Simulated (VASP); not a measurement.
A run of VASP 6.6.1 is set up as follows.

The input INCAR:

```
SYSTEM = Ni
PREC = Accurate
ENCUT = 600
EDIFF = 1E-6
ISMEAR = -1
SIGMA = 0.05
LREAL = .FALSE.
LASPH = .TRUE.
NELM = 200
ALGO = Normal
ISIF = 2
LWAVE = .FALSE.
LCHARG = .FALSE.
ISPIN = 2
MAGMOM = 0.7
LORBIT = 11
LMAXMIX = 4
GGA = CA
NBANDS = 15
GGA_COMPAT = .FALSE.
```

The input KPOINTS:

```
regular mesh
0
G
  20 20 20
  0 0 0
```

The input POSCAR:

```
Ni
1.0
    0.0000000000      1.7120397310      1.7120397310
    1.7120397310      0.0000000000      1.7120397310
    1.7120397310      1.7120397310      0.0000000000
Ni
1
Direct
    0.0000000000      0.0000000000      0.0000000000
```

Potentials or basis: VASP PAW LDA potentials, release 64 (Ni).

Run with:

```console
$ cat potpaw_LDA.64/Ni/POTCAR > POTCAR
$ mpirun -np 1 vasp_std > vasp.out
```

Question: What does it give for the site moments?

Answer: Ni +0.59 μB.

Question: Estimate the net moment.

Answer: 0.59 μB per cell.

Question: Predict the pressure.

Answer: -0.3 GPa.

Timing: the LDA single point behind this took 99 s of wall time on one MPI rank of Intel Xeon (Emerald Rapids). The host was shared with other jobs.
